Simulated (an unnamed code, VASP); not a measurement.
# Two plane-wave programs on KC3

```
K C
1.0
     3.73888   -2.15872    0.00000
     3.73888    2.15872    0.00000
    -2.31285    0.00000    9.48156
K C
2 6
Direct
  0.73748 0.73748 0.20592
  0.26252 0.26252 0.79408
  0.50000 0.16055 0.49995
  0.16968 0.83032 0.50000
  0.83945 0.50000 0.50005
  0.50000 0.83945 0.50005
  0.16055 0.50000 0.49995
  0.83032 0.16968 0.50000
```

Alike in both runs: task single point; functional PBE; k mesh 6 × 6 × 2; occupations gaussian, width 0.1 eV; collinear spin.

|  | VASP | unnamed code |
| --- | --- | --- |
| version | VASP 6.6.1 | unnamed code |
| potentials or method | VASP PAW PBE potentials, release 64 (K_sv, C) | scalar-relativistic, plane waves, PAW |
| plane-wave cutoff (eV) | 520 | 420 |
| valence electrons in the cell | 42 | 42 |

VASP gave:

```
gap on the k mesh at the Fermi level (eV)                     : none
pressure (GPa)                                                : 0.4
traceless stress, the component that is largest in VASP (GPa) : 0.99
rms of the force components (eV/Å)                            : 0.874
net moment per atom (μB)                                      : 0.00
```

Task: What did the unnamed code give for the same quantities?

Result: gap on the k mesh at the Fermi level (eV): none; pressure (GPa): 0.3; traceless stress, the component that is largest in VASP (GPa): 0.90; rms of the force components (eV/Å): 0.870; net moment per atom (μB): 0.00.

Atom by atom the forces differ by 0.005 eV/Å (rms over components). A gap of «none» marks a metal or a gap that the smearing closes. With one functional, cell and mesh, what is left measures potentials, basis and numerics. The unnamed code's warnings: seeded moment not kept.

Time and hardware:

- unnamed code: 53 s of wall time on 1 thread of an Intel Xeon at 2.5 GHz (Skylake/Cascade Lake), started by `dft run input.yaml --threads 1 --pin off --max-ram 2560MiB --backend cpu --events-out ev --progress --plain --runs-dir out`.

Each time is that of a single run on a host shared with other jobs, which can slow it. A time includes anything else that the run computed. The unnamed code was a development build. These times show the scale of the cost.
